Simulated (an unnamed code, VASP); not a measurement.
One calculation of In2GaAs3, two programs

```
In Ga As
1.0
     4.26265    0.00000    0.00000
    -2.13132    3.69156    0.00000
     0.00000    0.00000   21.08927
In Ga As
4 2 6
Direct
  0.33333 0.66667 0.66412
  0.33333 0.66667 0.00876
  0.66667 0.33333 0.49182
  0.66667 0.33333 0.83642
  0.33333 0.66667 0.32774
  0.66667 0.33333 0.17237
  0.33333 0.66667 0.13610
  0.33333 0.66667 0.44646
  0.33333 0.66667 0.79089
  0.66667 0.33333 0.29160
  0.66667 0.33333 0.61865
  0.66667 0.33333 0.96309
```

Alike in both runs: functional PBE; k mesh 12 × 12 × 2; occupations fermi-dirac, width 0.15 eV; no spin polarisation.

The unnamed code relaxed the structure, and its values are those at the end. VASP's run is a single point on that final structure, the one shown.

|  | VASP | unnamed code |
| --- | --- | --- |
| version | VASP 6.6.1 | unnamed code |
| potentials or method | VASP PAW PBE potentials, release 64 (In_d, Ga_d, As) | scalar-relativistic, plane waves, PAW |
| plane-wave cutoff (eV) | 500 | 420 |
| valence electrons in the cell | 108 | 168 |

The unnamed code gave:

| Property | Result |
| --- | --- |
| gap on the k mesh at the Fermi level (eV) | none |
| pressure (GPa) | 0.0 |

**Question.** Which values does VASP return?

**Answer.** gap on the k mesh at the Fermi level (eV): none; pressure (GPa): 0.1.

A gap of «none» marks a metal or a gap that the smearing closes. VASP's potentials hold 108 valence electrons a cell and the unnamed code's 168, so a difference there can come from the potentials and not from the codes.

Cost of the runs:

|  | unnamed code | VASP |
| --- | --- | --- |
| wall time | 201 s | not given |
| run on | 4 threads | 1 core |
| processor | Intel Xeon Platinum 8375C (Ice Lake) | Intel Xeon 8259CL |
| launch command | `dft run input.yaml --threads 4 --pin off --max-ram 8192MiB --backend cpu --events-out ev --progress --plain --runs-dir out` | `mpirun -np 1 vasp_std > vasp.out` |

Each time is that of a single run on a host shared with other jobs, which can slow it. The unnamed code's time covers its whole relaxation, of 5 steps. The unnamed code was a development build. These times show the scale of the cost.
